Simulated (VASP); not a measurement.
Write the native input for VASP 6.6.1 that does the following.

```yaml
Task: single point
Functional: PBEsol
Potentials_or_basis: VASP PAW PBE potentials, release 64 (Sc_sv, Al)
Cutoff: 520 eV
k_mesh: 12 × 12 × 6
Occupations: gaussian, width 0.1 eV
Spin: no spin polarisation
Dipole_correction: no
Further_INCAR_settings: ALGO = Fast; EDIFF = 1e-07; NBANDS = 34
```

The structure of Sc2Al lies in POSCAR:

```
Sc2Al
1.0
    4.7125617825      0.0000000000      0.0000000000
   -2.3562808912      4.0811982205      0.0000000000
    0.0000000000      0.0000000000      5.8676544612
Sc Al
4 2
Direct
    0.0000000000      0.0000000000      0.0000000000
    0.0000000000      0.0000000000      0.5000000000
    0.3333333333      0.6666666667      0.7500000000
    0.6666666667      0.3333333333      0.2500000000
    0.3333333333      0.6666666667      0.2500000000
    0.6666666667      0.3333333333      0.7500000000
```

These files were run (other wordings do the same):

INCAR

```
ALGO = Fast
EDIFF = 1E-7
ENCUT = 520
GGA = PS
ISIF = 2
ISMEAR = 0
LASPH = T
LCHARG = F
LREAL = F
LWAVE = F
NBANDS = 34
NELM = 60
PREC = Accurate
SIGMA = 0.1
```

KPOINTS

```
k-points
0
Gamma
  12 12 6
```

Potentials or basis: VASP PAW PBE potentials, release 64 (Sc_sv, Al).

Run with:

```console
$ cat potpaw_PBE.64/Sc_sv/POTCAR potpaw_PBE.64/Al/POTCAR > POTCAR
$ mpirun -np 1 vasp_std > vasp.out
```

Results of the run:

```json
{
  "Pressure": "8.4 GPa",
  "Band gap on the k mesh": "zero (bands 25 and 26 overlap by 0.89 eV)"
}
```

Caveat: the cell stands under pressure; the PAW data sets were made with another functional, which shifts forces and pressure a little.

It took 14 min on 1 thread of Intel(R) Xeon(R) Platinum 8175M CPU @ 2.50GHz (Skylake/Cascade Lake) (shared host), peak memory 0.39 GiB.
